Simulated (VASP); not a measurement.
# Zn in VASP: single point with PBE

Aim: the single point of Zn with PBE.

Program: VASP 6.6.1. These are calculated values, not measurements. Logs are shortened: lines on timing, memory, paths and dates and some standing lists are left out, and cuts for length are marked.

**1. The cell of the first run**

The cell holds a sublattice, 5 atoms: a = 2.797 Å, b = 2.797 Å, c = 14.373 Å, α = 90.00°, β = 90.00°, γ = 120.00°.

**2. Single point, PBE**

INCAR reads:

```
PREC = Accurate
ENCUT = 400
EDIFF = 1E-6
ISMEAR = 0
SIGMA = 0.1
LREAL = False
LASPH = True
NELM = 120
ALGO = Normal
ISIF = 2
LWAVE = False
LCHARG = False
GGA = PE
NBANDS = 38
GGA_COMPAT = False
```

KPOINTS reads:

```
regular mesh
0
Gamma
  15 15 4
```

POSCAR reads:

```
Zn
1.0
    2.7972656387      0.0000000000      0.0000000000
   -1.3986328194      2.4225031043      0.0000000000
    0.0000000000      0.0000000000     14.3726770000
Zn
5
Direct
    0.0000000000      0.0000000000      0.8249520000
    0.6666666700      0.3333333300      0.6636210000
    0.0000000000      0.0000000000      0.5000000000
    0.6666666700      0.3333333300      0.3363790000
    0.0000000000      0.0000000000      0.1750480000
```

Potentials or basis: VASP PAW PBE potentials, release 64 (Zn).

On the command line:

```console
cat potpaw_PBE.64/Zn/POTCAR > POTCAR
mpirun -np 1 vasp_std > vasp.out
```

OUTCAR:

```text
PREC = Accurate
   ENCUT = 400
   EDIFF = 1E-6
   ISMEAR = 0
   LREAL = False
   LASPH = True
   NELM = 120
   ISIF = 2
   GGA = PE

 ion  position               nearest neighbor table
   1  0.000  0.000  0.825-   2 2.83   2 2.83   2 2.83
   2  0.667  0.333  0.664-   1 2.83   1 2.83   1 2.83   3 2.85   3 2.85   3 2.85
   3  0.000  0.000  0.500-   2 2.85   4 2.85   2 2.85   4 2.85   2 2.85   4 2.85
   4  0.667  0.333  0.336-   5 2.83   5 2.83   5 2.83   3 2.85   3 2.85   3 2.85
   5  0.000  0.000  0.175-   4 2.83   4 2.83   4 2.83

  LATTYP: Found a hexagonal cell.
 ALAT       =     2.7972656387
 C/A-ratio  =     5.1381165954

  Lattice vectors:

 A1 = (   2.7972656387,   0.0000000000,   0.0000000000)
 A2 = (  -1.3986328194,   2.4225031043,   0.0000000000)
 A3 = (   0.0000000000,   0.0000000000,  14.3726770000)

Analysis of symmetry for initial positions (statically):
=====================================================================
 Subroutine PRICEL returns:
 Original cell was already a primitive cell.

 Routine SETGRP: Setting up the symmetry group for a
 hexagonal supercell.

 Subroutine GETGRP returns: Found 12 space group operations
 (whereof 12 operations were pure point group operations)
 out of a pool of 24 trial point group operations.

The static configuration has the point symmetry D_3h.

Analysis of symmetry for dynamics (positions and initial velocities):
=====================================================================
 Subroutine PRICEL returns:
 Original cell was already a primitive cell.

 Routine SETGRP: Setting up the symmetry group for a
 hexagonal supercell.

 Subroutine GETGRP returns: Found 12 space group operations
 (whereof 12 operations were pure point group operations)
 out of a pool of 24 trial point group operations.

The dynamic configuration has the point symmetry D_3h.

 Subroutine INISYM returns: Found 12 space group operations
 (whereof 12 operations are pure point group operations),
 and found     1 'primitive' translations

----------------------------------------------------------------------------------------

                                     Primitive cell

  volume of cell :      97.3948

  direct lattice vectors                    reciprocal lattice vectors
     2.797265639  0.000000000  0.000000000     0.357491969  0.206398084  0.000000000
    -1.398632819  2.422503104  0.000000000     0.000000000  0.412796169  0.000000000
     0.000000000  0.000000000 14.372677000     0.000000000  0.000000000  0.069576461

  length of vectors
     2.797265639  2.797265639 14.372677000     0.412796169  0.412796169  0.069576461

  position of ions in fractional coordinates (direct lattice)
     0.000000000  0.000000000  0.824952000
     0.666666670  0.333333330  0.663621000
     0.000000000  0.000000000  0.500000000
     0.666666670  0.333333330  0.336379000
     0.000000000  0.000000000  0.175048000

  ion indices of the primitive-cell ions
   primitive index   ion index
                 1           1
                 2           2
                 3           3
                 4           4
                 5           5

----------------------------------------------------------------------------------------

 KPOINTS: regular mesh

Automatic generation of k-mesh.
 Grid dimensions read from file:
 generate k-points for:   15   15    4

 Generating k-lattice:

  Cartesian coordinates                     Fractional coordinates (reciprocal lattice)
     0.023832798  0.013759872  0.000000000     0.066666667  0.000000000  0.000000000
     0.000000000  0.027519745  0.000000000     0.000000000  0.066666667  0.000000000
     0.000000000  0.000000000  0.017394115     0.000000000  0.000000000  0.250000000

  Length of vectors
     0.027519745  0.027519745  0.017394115

  Shift w.r.t. Gamma in fractional coordinates (k-lattice)
     0.000000000  0.000000000  0.000000000

 Subroutine IBZKPT returns following result:
 ===========================================

 Found     81 irreducible k-points:

 Following reciprocal coordinates:
            Coordinates               Weight
  0.000000  0.000000  0.000000      1.000000
  0.066667  0.000000  0.000000      6.000000
  0.133333  0.000000  0.000000      6.000000
  0.200000  0.000000  0.000000      6.000000
  0.266667  0.000000  0.000000      6.000000
  0.333333  0.000000  0.000000      6.000000
[... 16 lines left out ...]
  0.333333  0.200000  0.000000     12.000000
  0.400000  0.200000  0.000000      6.000000
 [... further k-points ...]
   k-points           NKPTS =     81   k-points in BZ     NKDIM =     81   number of bands    NBANDS=     38
   number of dos      NEDOS =    301   number of ions     NIONS =      5
   total plane-waves  NPLWV =  31104
   dimension x,y,z NGX =    18 NGY =   18 NGZ =   96
   dimension x,y,z NGXF=    36 NGYF=   36 NGZF=  192
   ions per type =               5
   NGX,Y,Z   is equivalent  to a cutoff of  10.70, 10.70, 11.10 a.u.
   NGXF,Y,Z  is equivalent  to a cutoff of  21.40, 21.40, 22.21 a.u.
 SYSTEM =  unknown system
   PREC   = accura    normal or accurate (medium, high low for compatibility)
   ISTART =      0    job   : 0-new  1-cont  2-samecut
   ICHARG =      2    charge: 1-file 2-atom 10-const
   ISPIN  =      1    spin polarized calculation?
   LNONCOLLINEAR =      F non collinear calculations
   LSORBIT =      F    spin-orbit coupling
   LASPH  =      T    aspherical Exc in radial PAW
   ENCUT  =  400.0 eV  29.40 Ry    5.42 a.u.   4.56  4.56 23.44*2*pi/ulx,y,z
   NELM   =    120;   NELMIN=  2; NELMDL= -5     # of ELM steps
   EDIFF  = 0.1E-05   stopping-criterion for ELM
   LREAL  =      F    real-space projection
   EDIFFG = 0.1E-04   stopping-criterion for IOM
   NSW    =      0    number of steps for IOM
   IBRION =     -1    ionic relax: 0-MD 1-quasi-New 2-CG
   NFREE  =      0    steps in history (QN), initial steepest desc. (CG)
   ISIF   =      2    stress and relaxation
   ISYM   =      2    0-nonsym 1-usesym 2-fastsym
   POTIM  = 0.5000    time-step for ionic-motion
   TEBEG  =    0.0;   TEEND  =   0.0 temperature during run
   PSTRESS=    0.0 pullay stress
   NELECT =      60.0000    total number of electrons
   NUPDOWN=      -1.0000    fix difference up-down
   EMIN   =  10.00;   EMAX   =-10.00  energy-range for DOS
   EFERMI =   0.00;   METHOD = LEGACY
   ISMEAR =     0;   SIGMA  =   0.10  broadening in eV -4-tet -1-fermi 0-gaus
   EFERMI_NEDOS =   21; number of points for ismear=-14 and -15
   IALGO  =     38    algorithm
   IMIX   =      4    mixing-type and parameters
     AMIX     =   0.40;   BMIX     =  1.00
     AMIX_MAG =   1.60;   BMIX_MAG =  1.00
  volume/ion in A,a.u.               =      19.48       131.45
  Fermi-wavevector in a.u.,A,eV,Ry     =   1.392986  2.632361 26.400871  1.940409
  Thomas-Fermi vector in A             =   2.516676
   LORBIT       =      0    0 simple, 1 ext, 2 COOP (PROOUT), +10 PAW based schemes
   GGA     = PE    functional components
   LHFCALC =     F    Hartree Fock is set to
   AEXX    =    0.0000 exact exchange contribution
   IVDW    =     0    specifies the selected vdW correction
   LEPSILON=     F    determine dielectric tensor
   LRPA    =     F    only Hartree local field effects (RPA)
 non-spin polarized calculation
 Gauss-broadening in eV      SIGMA  =   0.10
  energy-cutoff  :      400.00
  volume of cell :       97.39
 maximum number of plane-waves:      1802
   NGX =  9   NGY =  9   NGZ = 47

 number of electron      60.0000190 magnetization

 Free energy of the ion-electron system (eV)
  ---------------------------------------------------
  ext. energy  EPLUGINS =         0.00000000
  ---------------------------------------------------
  free energy    TOTEN  =        -5.05963264 eV

  energy without entropy =       -5.05333390  energy(sigma->0) =       -5.05648327

 E-fermi :   1.5190     XC(G=0):  -9.9409

 val. band max:        1.5180194050   @ k =   0.1333   0.1333   0.0000
 cond. band min:       1.5665049030   @ k =   0.3333   0.2000   0.0000
 fundamental gap:      0.0484854981
 Fermi energy:         1.5189695533

 k-point     1 :       0.0000    0.0000    0.0000
  band No.  band energies     occupation
      1      -8.2937      2.00000
      2      -7.6353      2.00000
      3      -6.8446      2.00000
      4      -6.6432      2.00000
      5      -6.6086      2.00000
      6      -6.0782      2.00000
[... 30 lines left out ...]
     37      16.6320      0.00000
     38      16.6320      0.00000

 k-point     2 :       0.0667    0.0000    0.0000
  band No.  band energies     occupation
      1      -8.1770      2.00000
      2      -7.5242      2.00000
      3      -6.7696      2.00000
      4      -6.5927      2.00000
      5      -6.5595      2.00000
      6      -6.0850      2.00000
[... 30 lines left out ...]
     37      14.8028      0.00000
     38      15.4961      0.00000

 k-point     3 :       0.1333    0.0000    0.0000
  band No.  band energies     occupation
      1      -7.8352      2.00000
      2      -7.2078      2.00000
      3      -6.5989      2.00000
      4      -6.4443      2.00000
      5      -6.4382      2.00000
      6      -6.1113      2.00000
[... 30 lines left out ...]
     37      12.7935      0.00000
     38      13.4702      0.00000

 k-point     4 :       0.2000    0.0000    0.0000
  band No.  band energies     occupation
      1      -7.3112      2.00000
      2      -6.7835      2.00000
      3      -6.4646      2.00000
      4      -6.3287      2.00000
      5      -6.2952      2.00000
      6      -6.1447      2.00000
[... 30 lines left out ...]
     37      11.0583      0.00000
     38      12.6448      0.00000
[... 703 lines left out ...]
      4      -6.3018      2.00000
      5      -6.2665      2.00000
      6      -6.2346      2.00000
[... 30 lines left out ...]
     37       6.2203      0.00000
     38       7.1472      0.00000

 k-point    23 :       0.3333    0.2000    0.0000
  band No.  band energies     occupation
      1      -6.4417      2.00000
      2      -6.4279      2.00000
      3      -6.3687      2.00000
      4      -6.3046      2.00000
      5      -6.2627      2.00000
      6      -6.2566      2.00000
[... 30 lines left out ...]
     37       6.0845      0.00000
     38       6.4582      0.00000

 k-point    24 :       0.4000    0.2000    0.0000
  band No.  band energies     occupation
      1      -6.4545      2.00000
      2      -6.4347      2.00000
      3      -6.3836      2.00000
      4      -6.3104      2.00000
      5      -6.2666      2.00000
      6      -6.2529      2.00000
[... 30 lines left out ...]
     37       5.6782      0.00000
     38       6.8220      0.00000

 [... further k-points ...]

------------------------ aborting loop because EDIFF is reached ----------------------------------------

  FORCE on cell =-STRESS in cart. coord.  units (eV):
  Direction    XX          YY          ZZ          XY          YZ          ZX
  --------------------------------------------------------------------------------------
  -------------------------------------------------------------------------------------
  Total       -4.0148578     -4.0148578     -0.9476711      0.0000000     -0.0000000      0.0000000
  in kB      -66.0457731    -66.0457731    -15.5895108      0.0000000     -0.0000000      0.0000000
  external PRESSURE =     -49.2270190 kB  Pullay stress =       0.0000000 kB

 VOLUME and BASIS-vectors are now :
 -----------------------------------------------------------------------------
  energy-cutoff  :      400.00
  volume of cell :       97.39
      direct lattice vectors                 reciprocal lattice vectors
     2.797265639  0.000000000  0.000000000     0.357491969  0.206398084  0.000000000
    -1.398632819  2.422503104  0.000000000     0.000000000  0.412796169  0.000000000
     0.000000000  0.000000000 14.372677000     0.000000000  0.000000000  0.069576461

 POSITION                                       TOTAL-FORCE (eV/Angst)
 -----------------------------------------------------------------------------------
      0.00000      0.00000     11.85677        -0.000000     -0.000000      0.068026
      1.39863      0.80750      9.53801        -0.000000      0.000000     -0.202693
      0.00000      0.00000      7.18634        -0.000000     -0.000000     -0.000000
      1.39863      0.80750      4.83467         0.000000     -0.000000      0.202693
      0.00000      0.00000      2.51591        -0.000000     -0.000000     -0.068026
 -----------------------------------------------------------------------------------
    total drift:                               -0.000004      0.000002      0.000000

  FREE ENERGIE OF THE ION-ELECTRON SYSTEM (eV)
  ---------------------------------------------------
  free  energy   TOTEN  =        -5.0596326390 eV

  energy  without entropy=       -5.0533338963  energy(sigma->0) =       -5.05648327
```

It took 2.9 min on 1 thread of Intel Xeon 8259CL, shared host; peak memory 0.27 GiB.

Results:

* Free energy: -5.0596 eV
* Pressure: -4.9 GPa
* Largest force: 0.203 eV/Å
* Band gap on the k mesh: zero (bands 30 and 31 overlap by 3.43 eV)

Forces on the atoms (eV/Å):
```
Zn   0.000  0.000  0.068
Zn   0.000  0.000 -0.203
Zn   0.000  0.000  0.000
Zn   0.000  0.000  0.203
Zn   0.000  0.000 -0.068
```

The gap in the log of VASP goes by the Fermi energy; the results here count the filled bands.